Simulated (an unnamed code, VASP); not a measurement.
**Two plane-wave programs on SnO2**

File POSCAR:

```
SnO2
1.0
    0.0000000000      2.5334669704      2.5334669704
    2.4478357868      0.0000000000      2.5334669704
    2.4478357868      2.5334669704      0.0000000000
Sn O
1 2
Direct
    0.0000000000      0.0000000000      0.0000000000
    0.2500000000      0.2500000000      0.2500000000
    0.7500000000      0.7500000000      0.7500000000
```

The input INCAR.step1:

```
PREC = Accurate ; ENCUT = 520
EDIFF = 1E-5 ; ISMEAR = 0
SIGMA = 0.01 ; LREAL = False
LASPH = True ; NELM = 100
ALGO = Normal ; ISIF = 2
LWAVE = True ; NBANDS = 20
GGA = PE ; KPAR = 2
```

The input INCAR.step2:

```
PREC = Accurate ; ENCUT = 520
EDIFF = 1E-6 ; ISMEAR = 0
SIGMA = 0.01 ; LREAL = False
LASPH = True ; NELM = 100
ALGO = Normal ; ISIF = 2
LWAVE = False ; LCHARG = True
GGA = PE ; LHFCALC = True
HFSCREEN = 0.2079 ; PRECFOCK = Normal
LVHAR = True ; NBANDS = 20
ISTART = 1 ; KPAR = 2
```

KPOINTS

```
regular mesh
0
Gamma
  6 6 6
```

Input for the unnamed code:

```yaml
crystal:
  lattice:
    - [0.0, 2.5334669704, 2.5334669704]
    - [2.4478357868, 0.0, 2.5334669704]
    - [2.4478357868, 2.5334669704, 0.0]
  atoms:
    - { symbol: Sn, position: [0.0, 0.0, 0.0] }
    - { symbol: O, position: [0.25, 0.25, 0.25] }
    - { symbol: O, position: [0.75, 0.75, 0.75] }
kpoints:
  mp_grid: { grid: [6, 6, 6] }
  band_path:
    path:
      - [0.0, 0.0, 0.0]
      - [0.5, 0.0, 0.5]
      - [0.625, 0.25, 0.625]
      - [0.375, 0.375, 0.75]
      - [0.5, 0.5, 0.5]
      - [0.5, 0.25, 0.75]
    npoints: 1
hamiltonian:
  xc: hse06
scf:
  occupations: { method: fixed }
  n_extra_bands: 4
output:
  forces: true
  stress: true
  eigenvalues: true
```

Change from the starting cell: uniaxial_x strain -3.4%.

Alike in both runs: task single point; functional HSE06; k mesh 6 × 6 × 6; no spin polarisation.

```csv
,VASP,unnamed code
version,VASP 6.6.1,unnamed code
potentials or method,"VASP PAW PBE potentials, release 64 (Sn_d, O)","plane waves, PAW"
plane-wave cutoff (eV),520,420
occupations,"gaussian, width 0.01 eV",fixed
valence electrons in the cell,26,26
```

VASP gave:

- gap on the k mesh at the Fermi level (eV): 1.89
- pressure (GPa): 6.8
- traceless stress, the component that is largest in VASP (GPa): 12.04

**Question.** Estimate the unnamed code's values.

**Answer.** gap on the k mesh at the Fermi level (eV): 1.91; pressure (GPa): 5.8; traceless stress, the component that is largest in VASP (GPa): 12.06.

The unnamed code's warnings: stress exchange threshold loose, stress scf threshold loose.
